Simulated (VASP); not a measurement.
A run of VASP 6.6.1 is set up as follows.

INCAR

```
SYSTEM = PtSeO
ALGO = Normal
DIPOL = 0.5 0.5 0.307
EDIFF = 1E-6
ENCUT = 520
GGA = PE
GGA_COMPAT = .FALSE.
IDIPOL = 3
ISIF = 2
ISMEAR = -1
LASPH = .TRUE.
LCHARG = .TRUE.
LDIPOL = .TRUE.
LMAXMIX = 4
LORBIT = 11
LORBMOM = .TRUE.
LREAL = .FALSE.
LSORBIT = .TRUE.
LVACPOTAV = .TRUE.
LVHAR = .TRUE.
LWAVE = .FALSE.
MAGMOM = 0 0 0 0 0 0 0 0 0
NBANDS = 35
NELM = 150
PREC = Accurate
SIGMA = 0.02
```

File KPOINTS:

```
k-points
0
G
  6 6 1
  0 0 0
```

The input POSCAR:

```
PtSeO
1.0
    3.4379100751      0.0000000000      0.0000000000
   -1.7189550376      2.9773174610      0.0000000000
    0.0000000000      0.0000000000     29.2963762120
Pt O Se
1 1 1
Direct
    0.0000000000      0.0000000000      0.3114578267
    0.3333333333      0.6666666667      0.3434677413
    0.6666666667      0.3333333333      0.2666901228
```

Potentials or basis: VASP PAW PBE potentials, release 64 (Pt, O, Se).

Launch:

```console
$ cat potpaw_PBE.64/Pt/POTCAR potpaw_PBE.64/O/POTCAR potpaw_PBE.64/Se/POTCAR > POTCAR
$ mpirun -np 1 vasp_ncl > vasp.out
```

Task: What does it give for the net moment?

Result: 0.00 μB per cell.

Task: What does it give for the largest force?

Result: 0.489 eV/Å.

Forces on the atoms (eV/Å):
```
Pt   0.000  0.000  0.268
O    0.000  0.000  0.221
Se   0.000  0.000 -0.489
```

Time and hardware: the PBE single point with spin-orbit coupling behind this (3 atoms in its input) needed 9.6 min on one MPI rank of Intel Xeon 8481C. The host was shared, so the time is rough.
